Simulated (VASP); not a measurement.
# In3Ga13As16 (P1) in VASP: notebook, part 2 of 2

VASP 6.6.1.

## Step 3: Relaxation of volume and atoms at fixed shape, PBEsol

The input, INCAR:

```
SYSTEM = In3Ga13As16
ALGO = Normal
EDIFF = 1E-7
EDIFFG = -0.03
ENCUT = 600
GGA = PS
IBRION = 2
ISIF = 8
ISMEAR = -1
ISYM = 0
LASPH = .True.
LCHARG = .False.
LREAL = Auto
LUSENCCL = .False.
LWAVE = .False.
NELM = 100
NSW = 100
PREC = Accurate
SIGMA = 0.05
```

The input, KPOINTS:

```
Automatic mesh
0
Gamma
  1 1 1
  0.25 0.25 0.25
```

The input, POSCAR:

```
In3Ga13As16
1.0
   11.4823880000      0.0000000000      0.0000000000
    0.0000000000     11.4823880000      0.0000000000
    0.0000000000      0.0000000000     11.4823880000
Ga In As
26 6 32
Direct
    0.9989250000      0.9977390000      0.9986900000
    0.9986030000      0.0019770000      0.4983980000
    0.0015380000      0.4970450000      0.0009360000
    0.0002620000      0.4985260000      0.4991480000
    0.4995280000      0.0014870000      0.9973620000
    0.5023820000      0.9987720000      0.4993280000
    0.5005770000      0.4989670000      0.0017710000
    0.2516040000      0.2503750000      0.9993700000
    0.2500530000      0.2503200000      0.4990200000
    0.2499650000      0.7504340000      0.9966390000
    0.2468860000      0.7498670000      0.4996150000
    0.7501830000      0.2510630000      0.9988130000
    0.7509540000      0.2462110000      0.5018780000
    0.2487800000      0.0041980000      0.2492120000
    0.2507690000      0.9990030000      0.7511280000
    0.2520940000      0.4995000000      0.2510730000
    0.2498710000      0.4991630000      0.7495420000
    0.7503240000      0.9994440000      0.7506940000
    0.7515700000      0.4974530000      0.2499790000
    0.7508640000      0.5025810000      0.7487980000
    0.0012370000      0.2478080000      0.2476930000
    0.9990590000      0.2506560000      0.7508010000
    0.9978790000      0.7480780000      0.2522770000
    0.4995980000      0.2487530000      0.2505170000
    0.5002210000      0.2472890000      0.7489850000
    0.4980080000      0.7488430000      0.7513200000
    0.4984140000      0.5008820000      0.4991960000
    0.7489460000      0.7502590000      0.9989430000
    0.7499630000      0.7496780000      0.5013640000
    0.7510810000      0.0006460000      0.2479440000
    0.0023560000      0.7506670000      0.7492450000
    0.5007310000      0.7483490000      0.2454230000
    0.1238730000      0.1266200000      0.1263240000
    0.1251690000      0.1267670000      0.6232240000
    0.1312300000      0.6287330000      0.1237720000
    0.1249930000      0.6244630000      0.6260230000
    0.6250570000      0.1256170000      0.1244080000
    0.6256880000      0.1245220000      0.6222360000
    0.6236960000      0.6240240000      0.1228620000
    0.6243100000      0.6257660000      0.6230080000
    0.3740130000      0.3776090000      0.1240010000
    0.3769950000      0.3753120000      0.6225800000
    0.3747740000      0.8773670000      0.1232560000
    0.3771980000      0.8735610000      0.6221620000
    0.8768280000      0.3760210000      0.1241060000
    0.8702950000      0.3749440000      0.6234370000
    0.8764850000      0.8737250000      0.1223800000
    0.8749570000      0.8732520000      0.6237850000
    0.3740760000      0.1248320000      0.3756400000
    0.3757320000      0.1249540000      0.8747510000
    0.3740020000      0.6259780000      0.3732650000
    0.3742840000      0.6233280000      0.8769980000
    0.8759790000      0.1227770000      0.3732860000
    0.8767630000      0.1239070000      0.8771290000
    0.8760550000      0.6240150000      0.3744710000
    0.8761120000      0.6240880000      0.8737320000
    0.1266960000      0.3758970000      0.3760610000
    0.1233690000      0.3776610000      0.8751940000
    0.1240090000      0.8741820000      0.3740460000
    0.1239950000      0.8751010000      0.8746680000
    0.6229170000      0.3761840000      0.3759380000
    0.6239340000      0.3745540000      0.8753490000
    0.6242520000      0.8754000000      0.3765590000
    0.6259970000      0.8760330000      0.8719150000
```

Potentials or basis: VASP PAW PBE potentials, release 64 (Ga_d, In_d, As).

The run is started by

```bash
cat potpaw_PBE.64/Ga_d/POTCAR potpaw_PBE.64/In_d/POTCAR potpaw_PBE.64/As/POTCAR > POTCAR
mpirun -np 1 vasp_std > vasp.out
```

It took 67 min on 1 × NVIDIA H100 80GB with 1 thread of AMD EPYC 7R13 (Zen 3), shared host; peak memory 3.2 GiB.

Results (log left out):

```yaml
Free_energy: -286.5381 eV
Relaxed_volume: 23.69 Å³/atom
Relaxed_cell: a = 11.488 Å, b = 11.488 Å, c = 11.488 Å, α = 90.00°, β = 90.00°, γ = 90.00°
Space_group_after_relaxing_to_0.1_Å: P1 (No. 1)
Energy_gained_by_relaxing: 32.7 meV/atom
Ionic_steps: 14
Pressure_after_relaxing: 0.0 GPa
Largest_force_after_relaxing: 0.020 eV/Å
Band_gap_on_the_k_mesh: 1.13 eV
```

Forces on the atoms (eV/Å):
```
Ga  -0.005  0.004  0.002
Ga   0.005 -0.008  0.003
Ga  -0.006 -0.004 -0.006
Ga  -0.005  0.012 -0.015
Ga  -0.004 -0.007 -0.004
Ga  -0.007  0.000  0.003
Ga   0.001  0.012  0.000
Ga  -0.001  0.004  0.009
Ga   0.003 -0.006 -0.004
Ga   0.002 -0.002  0.005
Ga   0.008 -0.006 -0.002
Ga  -0.009 -0.012 -0.004
Ga   0.003  0.011 -0.004
Ga   0.005 -0.012  0.005
Ga   0.005 -0.010 -0.002
Ga  -0.005  0.005 -0.010
Ga  -0.001  0.015  0.005
Ga  -0.013  0.005  0.001
Ga   0.008  0.005 -0.003
Ga  -0.001 -0.007  0.000
Ga   0.000  0.000  0.004
Ga  -0.006 -0.002 -0.001
Ga   0.001 -0.001 -0.005
Ga   0.010  0.003 -0.005
Ga   0.000  0.007  0.003
Ga   0.012  0.009  0.002
In   0.015  0.004  0.002
In  -0.001 -0.005  0.008
In   0.005  0.004 -0.003
In   0.002 -0.001  0.003
In  -0.010  0.002 -0.003
In   0.002  0.000 -0.001
As  -0.004 -0.011  0.002
As   0.000 -0.007 -0.010
As  -0.011 -0.001 -0.004
As   0.002  0.006 -0.003
As  -0.006 -0.013  0.004
As  -0.002  0.006 -0.003
As   0.001  0.006  0.009
As   0.007  0.006  0.002
As   0.007  0.003  0.004
As  -0.005  0.007 -0.002
As   0.007 -0.015  0.000
As   0.004 -0.009 -0.002
As  -0.006 -0.004  0.002
As  -0.002  0.010 -0.002
As   0.000  0.001  0.004
As  -0.010  0.006 -0.001
As   0.008  0.005 -0.002
As   0.005 -0.005  0.001
As   0.005 -0.002  0.006
As   0.001  0.012 -0.007
As   0.000 -0.002  0.012
As  -0.003 -0.012 -0.001
As  -0.006  0.011 -0.005
As  -0.009  0.002 -0.003
As   0.001  0.003  0.001
As   0.000  0.005 -0.002
As  -0.003 -0.012  0.011
As  -0.006 -0.008  0.008
As   0.010 -0.002 -0.011
As   0.003  0.006 -0.003
As  -0.004 -0.006  0.004
As   0.003 -0.003  0.007
```

Step by step:
```
step  energy change (eV)  largest force (eV/Å)  pressure (GPa)  volume (Å³)
   1              0.0000                1.9683            0.74      1513.90
   2             -1.4659                0.7430           -0.72      1538.09
   3             -1.5783                0.6438           -1.15      1547.29
   4             -1.9033                0.4096            0.26      1511.43
   5             -1.9103                0.3943            0.54      1505.07
   6             -2.0339                0.1775            0.16      1512.57
   7             -2.0508                0.1984           -0.03      1516.48
   8             -2.0772                0.0860           -0.04      1516.74
   9             -2.0813                0.0829           -0.05      1516.89
  10             -2.0872                0.0510            0.04      1514.51
  11             -2.0879                0.0404            0.12      1512.92
  12             -2.0903                0.0382           -0.05      1516.85
  13             -2.0904                0.0337           -0.02      1516.15
  14             -2.0919                0.0197           -0.02      1516.03
```

Final structure:
```
Ga In As
1.0
    11.48779    0.00000    0.00000
     0.00000   11.48779    0.00000
     0.00000    0.00000   11.48779
Ga In As
26 6 32
Direct
  0.00459 0.00395 0.99980
  0.00427 0.00482 0.49983
  0.00297 0.49573 0.00163
  0.00231 0.49494 0.49776
  0.49585 0.00531 0.99469
  0.49560 0.00367 0.50336
  0.49785 0.49505 0.99795
  0.24987 0.25024 0.99934
  0.24838 0.24814 0.49996
  0.25032 0.75090 0.99908
  0.24703 0.75173 0.49948
  0.75025 0.25185 0.99740
  0.75205 0.24942 0.50111
  0.24800 0.00264 0.24952
  0.25181 0.00250 0.74919
  0.24625 0.49782 0.24755
  0.25017 0.49717 0.75154
  0.74836 0.00644 0.74956
  0.75453 0.49246 0.24757
  0.74991 0.49360 0.75159
  0.00264 0.25171 0.24954
  0.99985 0.25004 0.75006
  0.00623 0.74745 0.24954
  0.49780 0.24959 0.24764
  0.50001 0.24804 0.75072
  0.49532 0.75180 0.75195
  0.49839 0.49670 0.50087
  0.74952 0.74820 0.99676
  0.75253 0.74922 0.50119
  0.75254 0.00563 0.24814
  0.00396 0.74986 0.74945
  0.49477 0.75004 0.24580
  0.12558 0.12823 0.12541
  0.12607 0.12585 0.62620
  0.12678 0.62414 0.12220
  0.13146 0.61700 0.61826
  0.61839 0.13188 0.11570
  0.62387 0.12768 0.62415
  0.62472 0.60992 0.12523
  0.62476 0.62423 0.63949
  0.37271 0.37448 0.12464
  0.36874 0.36588 0.63175
  0.36829 0.88435 0.11660
  0.37236 0.87489 0.62460
  0.87788 0.37122 0.12310
  0.87511 0.37425 0.62450
  0.88896 0.87418 0.12380
  0.87710 0.89006 0.62561
  0.37369 0.12594 0.37475
  0.37323 0.12793 0.87280
  0.36069 0.62403 0.37410
  0.37385 0.62425 0.87606
  0.88392 0.13331 0.38053
  0.87537 0.12603 0.87590
  0.88214 0.61727 0.36793
  0.87779 0.60972 0.87378
  0.12661 0.37268 0.37366
  0.12513 0.37352 0.87542
  0.12475 0.87662 0.37518
  0.13264 0.88242 0.87937
  0.63128 0.36680 0.36911
  0.62361 0.37240 0.87362
  0.61740 0.88224 0.38003
  0.61814 0.88317 0.86859
```

Levels at points of the mesh, in eV from the valence-band top:
| k point | band 286 | band 287 | band 288 | band 289 | band 290 | band 291 |
| --- | --- | --- | --- | --- | --- | --- |
| (0.25, 0.25, 0.25) | -0.40 | -0.02 | 0.00 | 1.16 | 1.55 | 1.79 |

Caveat: the PAW data sets were made with another functional, which shifts forces and pressure a little; spin-orbit coupling is left out, which moves the levels of the heavy elements; a shifted mesh leaves out Γ, where band edges can lie.

## Step 4: Single point, HSE06

The input, POSCAR:

```
In3Ga13As16
1.0
   11.4810600000      0.0000000000      0.0000000000
    0.0000000000     11.4810600000      0.0000000000
    0.0000000000      0.0000000000     11.4810600000
Ga In As
26 6 32
Direct
    0.0040350000      0.0040750000      0.9999010000
    0.0046150000      0.0044260000      0.5001450000
    0.0021400000      0.4953290000      0.0010590000
    0.0015930000      0.4955510000      0.4969390000
    0.4955610000      0.0045120000      0.9948210000
    0.4955280000      0.0034890000      0.5033740000
    0.4977670000      0.4955620000      0.9976660000
    0.2497180000      0.2500710000      0.9994380000
    0.2480460000      0.2484330000      0.4994940000
    0.2502570000      0.7505260000      0.9993820000
    0.2475360000      0.7509680000      0.4991620000
    0.7494980000      0.2515810000      0.9972830000
    0.7522630000      0.2497340000      0.5013450000
    0.2482190000      0.0021710000      0.2496220000
    0.2519710000      0.0021210000      0.7492170000
    0.2462850000      0.4977180000      0.2468750000
    0.2499580000      0.4975710000      0.7513600000
    0.7477830000      0.0067140000      0.7494160000
    0.7544130000      0.4925160000      0.2472340000
    0.7498490000      0.4940020000      0.7515320000
    0.0028630000      0.2515120000      0.2494800000
    0.9998560000      0.2498950000      0.7496270000
    0.0062640000      0.7473080000      0.2493320000
    0.4976320000      0.2496550000      0.2473890000
    0.4994660000      0.2482400000      0.7509440000
    0.4959880000      0.7515690000      0.7520780000
    0.4992430000      0.4963800000      0.5008960000
    0.7498550000      0.7486800000      0.9974330000
    0.7534120000      0.7499020000      0.5018350000
    0.7529880000      0.0066810000      0.2495280000
    0.0046330000      0.7502300000      0.7501320000
    0.4953410000      0.7500640000      0.2463780000
    0.1257000000      0.1277520000      0.1255920000
    0.1263640000      0.1255720000      0.6260780000
    0.1261890000      0.6237840000      0.1217130000
    0.1310050000      0.6170150000      0.6178930000
    0.6180090000      0.1311680000      0.1158400000
    0.6235040000      0.1281360000      0.6239760000
    0.6245670000      0.6100540000      0.1249340000
    0.6251770000      0.6244750000      0.6391170000
    0.3728130000      0.3745100000      0.1242130000
    0.3684690000      0.3661450000      0.6314530000
    0.3683450000      0.8834750000      0.1168940000
    0.3725320000      0.8742530000      0.6246610000
    0.8775280000      0.3708190000      0.1231310000
    0.8751540000      0.3746630000      0.6242210000
    0.8887580000      0.8748770000      0.1247600000
    0.8775820000      0.8903770000      0.6264970000
    0.3736490000      0.1259700000      0.3746740000
    0.3732610000      0.1275680000      0.8730790000
    0.3611190000      0.6231520000      0.3736410000
    0.3738170000      0.6247030000      0.8757750000
    0.8847470000      0.1338140000      0.3815950000
    0.8750240000      0.1260860000      0.8757260000
    0.8813840000      0.6177340000      0.3672710000
    0.8772800000      0.6101740000      0.8735470000
    0.1262670000      0.3730370000      0.3733620000
    0.1251660000      0.3735140000      0.8752410000
    0.1249770000      0.8759920000      0.3753490000
    0.1329550000      0.8829330000      0.8802040000
    0.6315260000      0.3665250000      0.3686450000
    0.6233750000      0.3726240000      0.8733530000
    0.6178760000      0.8822370000      0.3803480000
    0.6182610000      0.8829020000      0.8685710000
```

The input, INCAR.step1:

```
SYSTEM = In3Ga13As16
ALGO = Normal
EDIFF = 1E-5
ENCUT = 520
GGA = PE
ISIF = 2
ISMEAR = -1
LASPH = .True.
LREAL = Auto
LUSENCCL = .False.
LWAVE = .True.
NBANDS = 326
NELM = 100
PREC = Accurate
SIGMA = 0.05
```

The input, INCAR.step2:

```
SYSTEM = In3Ga13As16
ALGO = Normal
EDIFF = 1E-6
ENCUT = 520
GGA = PE
HFSCREEN = 0.2079
ISIF = 2
ISMEAR = -1
ISTART = 1
LASPH = .True.
LCHARG = .True.
LELF = .True.
LHFCALC = .True.
LREAL = Auto
LUSENCCL = .False.
LVHAR = .True.
LWAVE = .False.
NBANDS = 326
NELM = 100
PREC = Accurate
PRECFOCK = Fast
SIGMA = 0.05
```

The input, KPOINTS:

```
k-points
0
Gamma
  1 1 1
  0 0 0
```

The run is started by

```bash
cat potpaw_PBE.64/Ga_d/POTCAR potpaw_PBE.64/In_d/POTCAR potpaw_PBE.64/As/POTCAR > POTCAR
cp INCAR.step1 INCAR
mpirun -np 1 vasp_gam > vasp.out
cp INCAR.step2 INCAR
mpirun -np 1 vasp_gam > vasp.out
```

It took 25 min on 1 × NVIDIA H100 80GB with 1 thread of AMD EPYC 7R13 (Zen 3), shared host; peak memory 1.9 GiB.

It converged, with:

```
Free energy            : -306.1221 eV
Pressure               : 0.8 GPa
Largest force          : 0.060 eV/Å
Band gap on the k mesh : 1.13 eV
```

Forces on the atoms (eV/Å):
```
Ga   0.008  0.000  0.025
Ga   0.002 -0.006  0.015
Ga  -0.006 -0.006 -0.025
Ga   0.025 -0.001 -0.009
Ga  -0.006  0.010 -0.010
Ga   0.003 -0.007 -0.017
Ga   0.001 -0.010  0.005
Ga  -0.009  0.005 -0.004
Ga   0.016 -0.016  0.025
Ga  -0.009  0.027 -0.009
Ga   0.009 -0.034 -0.005
Ga  -0.007 -0.021  0.007
Ga  -0.012  0.016 -0.021
Ga   0.001 -0.004  0.001
Ga   0.009  0.009  0.004
Ga  -0.016  0.005  0.009
Ga  -0.004 -0.018 -0.018
Ga   0.000  0.009 -0.006
Ga  -0.021 -0.011 -0.030
Ga  -0.002 -0.022 -0.007
Ga   0.002  0.006  0.002
Ga   0.003  0.005  0.014
Ga   0.000  0.018 -0.023
Ga   0.022 -0.017 -0.019
Ga  -0.021  0.007 -0.021
Ga  -0.004  0.017 -0.025
In  -0.039 -0.012  0.005
In   0.016 -0.030 -0.001
In  -0.011  0.020 -0.019
In  -0.038  0.001 -0.013
In  -0.022 -0.025 -0.017
In  -0.013 -0.014  0.029
As  -0.012 -0.006 -0.016
As   0.009  0.014  0.000
As  -0.018 -0.003  0.008
As   0.003  0.022  0.024
As   0.027  0.008  0.025
As   0.010 -0.025  0.009
As   0.015  0.020  0.016
As  -0.003 -0.001 -0.005
As   0.011  0.003 -0.001
As  -0.001  0.030  0.012
As   0.019  0.005  0.026
As   0.015  0.008 -0.007
As  -0.011 -0.007 -0.014
As   0.009  0.014  0.026
As  -0.002 -0.001 -0.030
As  -0.023 -0.005 -0.027
As   0.005 -0.001  0.000
As   0.001 -0.003 -0.002
As   0.028  0.028  0.038
As  -0.003 -0.020 -0.008
As  -0.026 -0.035 -0.026
As   0.005  0.000 -0.006
As   0.017  0.020  0.031
As   0.027  0.027  0.042
As   0.013  0.023  0.005
As  -0.013 -0.010 -0.011
As  -0.009  0.004 -0.004
As  -0.033 -0.048 -0.012
As   0.020  0.004 -0.006
As   0.009  0.023  0.022
As   0.007  0.003  0.023
As   0.025  0.007  0.026
```

Levels at points of the mesh, in eV from the valence-band top:
| k point | band 286 | band 287 | band 288 | band 289 | band 290 | band 291 |
| --- | --- | --- | --- | --- | --- | --- |
| (0.00, 0.00, 0.00) | -0.02 | 0.00 | 0.00 | 1.13 | 1.67 | 1.68 |

Caveat: the k points lie up to 0.55 Å⁻¹ apart; the PAW data sets were made with another functional, which shifts forces and pressure a little; spin-orbit coupling is left out, which moves the levels of the heavy elements.

## Step 5: Summary

```csv
task,level,cell,k mesh,cutoff (eV),grid for exact exchange (PRECFOCK),share of exact exchange,screening parameter,gap on the mesh (eV),pressure (GPa),largest force (eV/Å)
single point,PBEsol,"a = 11.481 Å, 64 atoms, atomic positions A","1 × 1 × 1, shifted",520,-,-,-,1.13,0.0,0.04
relaxation of volume and atoms at fixed shape,PBEsol,"relaxed from a = 11.482 Å, 64 atoms, atomic positions B","1 × 1 × 1, shifted",600,-,-,-,1.13,0.0,0.02
single point,HSE06,"a = 11.481 Å, 64 atoms, atomic positions A",1 × 1 × 1,520,Fast,0.25,0.2079 1/Å,1.13,0.8,0.06
```

Alike in all rows: potentials or basis VASP PAW PBE potentials, release 64 (Ga_d, In_d, As); no spin polarisation; smearing fermi-dirac 0.05 eV.

Caveats: some runs use coarse meshes; the PAW data sets were made with another functional, which shifts forces and pressure a little; spin-orbit coupling is left out, which moves the levels of the heavy elements; a shifted mesh leaves out Γ, where band edges can lie (at least some runs).

Absolute energies hang on the potentials; compare differences alone.
